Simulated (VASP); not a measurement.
A run of VASP 6.6.1 is set up as follows.

The input INCAR:

```
PREC = Accurate
ENCUT = 500
EDIFF = 1E-6
ISMEAR = 1
SIGMA = 0.02
LREAL = F
LASPH = T
NELM = 120
ALGO = Normal
ISIF = 2
LWAVE = F
LCHARG = F
GGA = PE
NBANDS = 30
GGA_COMPAT = F
```

KPOINTS

```
Automatic mesh
0
Gamma
  4 4 4
```

POSCAR

```
In3As
1.0
    4.0929181624      0.0000000000      0.0000000000
    0.0000000000      4.0929181624      0.0000000000
    0.0000000000      0.0000000000      4.0929181624
As In
1 3
Direct
    0.0000000000      0.0000000000      0.0000000000
    0.0000000000      0.5000000000      0.5000000000
    0.5000000000      0.0000000000      0.5000000000
    0.5000000000      0.5000000000      0.0000000000
```

Potentials or basis: VASP PAW PBE potentials, release 64 (As, In_d).

The run is started by

```console
$ cat potpaw_PBE.64/As/POTCAR potpaw_PBE.64/In_d/POTCAR > POTCAR
$ mpirun -np 1 vasp_std > vasp.out
```

Question: What does it give for the pressure?

Answer: 45.2 GPa.

Question: Predict the band gap on the k mesh.

Answer: Zero (bands 22 and 23 overlap by 5.92 eV).

Caveat: the k points lie up to 0.38 Å⁻¹ apart, too coarse for converged energies and pressures of a metal; spin-orbit coupling is left out, which moves the levels of the heavy elements.

Cost: the PBE single point behind this (4 atoms in its input) took 20 s on one MPI rank of Intel Xeon 8481C. The host was shared with other jobs, which can slow a run.
